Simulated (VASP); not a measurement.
Input of a VASP 6.6.1 run:

The input INCAR:

```
SYSTEM = SrLiH3
ALGO = Normal
EDIFF = 1E-6
ENCUT = 750
GGA = PS
GGA_COMPAT = .FALSE.
ISIF = 2
ISMEAR = 0
LASPH = .TRUE.
LCHARG = .TRUE.
LELF = .TRUE.
LREAL = .FALSE.
LVHAR = .TRUE.
LWAVE = .FALSE.
NBANDS = 16
NELM = 120
PREC = Accurate
SIGMA = 0.05
```

File KPOINTS:

```
k-points
0
G
  6 6 6
  0 0 0
```

The input POSCAR:

```
SrLiH3
1.0
    4.5924889880      0.0000000000      0.0000000000
    0.0000000000      4.5924889880      0.0000000000
    0.0000000000      0.0000000000      4.5924889880
Li Sr H
1 1 3
Direct
    0.0000000000      0.0000000000      0.0000000000
    0.5000000000      0.5000000000      0.5000000000
    0.0000000000      0.5000000000      0.5000000000
    0.5000000000      0.0000000000      0.5000000000
    0.5000000000      0.5000000000      0.0000000000
```

Potentials or basis: VASP PAW PBE potentials, release 64 (Li_sv, Sr_sv, H).

Command:

```console
$ cat potpaw_PBE.64/Li_sv/POTCAR potpaw_PBE.64/Sr_sv/POTCAR potpaw_PBE.64/H/POTCAR > POTCAR
$ mpirun -np 1 vasp_std > vasp.out
```

**Question.** Estimate the pressure.

**Answer.** 0.1 GPa.

**Question.** Predict the band gap on the k mesh.

**Answer.** 1.66 eV (least direct gap 2.11 eV).

Caveat: the PAW data sets were made with another functional, which shifts forces and pressure a little. A k mesh can miss the band edges.

The PBEsol single point behind this (5 atoms in its input) needed 1.9 min of wall time on one MPI rank of Intel Xeon 8481C. The host was shared, so the time is rough.
